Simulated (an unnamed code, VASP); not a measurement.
## WSe2: VASP beside the unnamed code

```xyz
3
Lattice="3.2677 0.0000 0.0000 -1.6338 2.8299 0.0000 0.0000 0.0000 24.7600" Properties=species:S:1:pos:R:3 pbc="T T T"
Se    1.6338    0.9433    7.5247
Se    1.6338    0.9433   10.8771
W     0.0000    1.8866    9.2003
```

Alike in both runs: task single point; functional PBEsol; k mesh 12 × 12 × 1; occupations gaussian, width 0.04 eV; no spin polarisation.

|  | VASP | unnamed code |
| --- | --- | --- |
| version | VASP 6.6.1 | unnamed code |
| potentials or method | VASP PAW PBE potentials, release 64 (Se, W_sv), cutoff 400 eV | scalar-relativistic, plane waves, PAW |
| valence electrons in the cell | 26 | 46 |

The unnamed code gave:

```
gap on the k mesh at the Fermi level (eV) : 1.67
least direct gap on the mesh (eV)         : 1.71
rms of the force components (eV/Å)        : 0.023
```

Question: Estimate VASP's values.

Answer: gap on the k mesh at the Fermi level (eV): 1.67; least direct gap on the mesh (eV): 1.71; rms of the force components (eV/Å): 0.011.

VASP's potentials were made for PBE, not for PBEsol, and the unnamed code warns of the same on its side. The functional is the same, so the differences come from potentials, cutoffs and numerics. VASP's potentials hold 26 valence electrons a cell and the unnamed code's 46, so a difference there can come from the potentials and not from the codes.

Neither program's run includes spin-orbit coupling.

How long it took:

- unnamed code: 4.8 s of wall time on 2 threads of an Intel Xeon 6975P-C (Granite Rapids), started by `dft run input.yaml --threads 2 --pin off --max-ram 5120MiB --backend cpu --events-out ev --progress --plain --runs-dir out`.

Each time is that of a single run on a host shared with other jobs, which can slow it. A run may also have computed things that aren't shown. The unnamed code was a development build.
